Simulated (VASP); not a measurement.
MgH12Cl2O6: single point with LDA

MgH12Cl2O6:

```
O H Mg Cl
1.0
     6.26583    0.00000    0.00000
     0.00000    6.26583    0.00000
     0.00000    0.00000    6.26583
O H Mg Cl
6 12 1 2
Direct
  0.14326 0.32773 0.76392
  0.74598 0.87835 0.19158
  0.94556 0.57552 0.11931
  0.56826 0.57057 0.00212
  0.25261 0.97128 0.92033
  0.30074 0.59202 0.46556
  0.99706 0.27315 0.72961
  0.19754 0.22450 0.86914
  0.88221 0.85534 0.22698
  0.67724 0.99543 0.25194
  0.02627 0.50298 0.23192
  0.03395 0.51918 0.00857
  0.69786 0.62659 0.96856
  0.61984 0.42322 0.00070
  0.37928 0.91602 0.84126
  0.08901 0.91573 0.86391
  0.25132 0.66020 0.58626
  0.28031 0.42823 0.49108
  0.60254 0.59694 0.30620
  0.53297 0.24468 0.35915
  0.84374 0.68919 0.63466
```

```json
{
 "Program": "VASP 6.6.1",
 "Task": "single point",
 "Functional": "LDA",
 "Potentials or basis": "VASP PAW LDA potentials, release 64 (O, H, Mg, Cl)",
 "Cutoff": "520 eV",
 "k mesh": "1 × 1 × 1",
 "Occupations": "fermi-dirac, width 0.05 eV",
 "Spin": "no spin polarisation"
}
```

```
Pressure      : 3.7 GPa
Largest force : 5.607 eV/Å
```

Forces in eV/Å, atoms in the order of the input:
```
O   -1.510  0.778 -0.223
O   -4.689 -1.630 -2.608
O    0.888 -1.063  1.650
O   -4.254 -2.538  0.407
O   -2.953 -1.057 -0.474
O    1.441 -2.811 -3.359
H    0.846  0.567  0.028
H    0.610 -1.013 -0.025
H    5.245 -0.518  1.521
H   -1.003  3.017  1.449
H   -0.044  0.457  1.049
H    0.649 -0.425 -2.509
H    3.861  2.931 -1.794
H   -0.847 -0.927 -0.258
H   -1.123 -0.122  0.093
H    4.025  0.495  0.604
H   -1.503  1.472  2.701
H    0.368  1.808  0.320
Mg   0.084  1.151  1.545
Cl   0.168 -0.840  0.076
Cl  -0.259  0.267 -0.192
```

Stress tensor (GPa, compression positive):
```
 2.13 -3.68 -1.64
-3.68  5.27  1.18
-1.64  1.18  3.56
```

Levels at points of the mesh, in eV from the Fermi level:
```tsv
k point	band 28	band 29	band 30	band 31	band 32	band 33	band 34	band 35	band 36	band 37
(0.00, 0.00, 0.00)	-2.05	-2.02	-1.77	-1.32	-1.23	2.29	5.06	5.18	5.80	6.45
```

Run time: 18 s on 1 thread of Intel(R) Xeon(R) Processor (Emerald Rapids), on a shared host, peak memory 0.25 GiB.

Caveat: the k points lie up to 1.00 Å⁻¹ apart, too coarse for converged energies, forces and pressures; the atoms stand as in a frame of molecular dynamics.
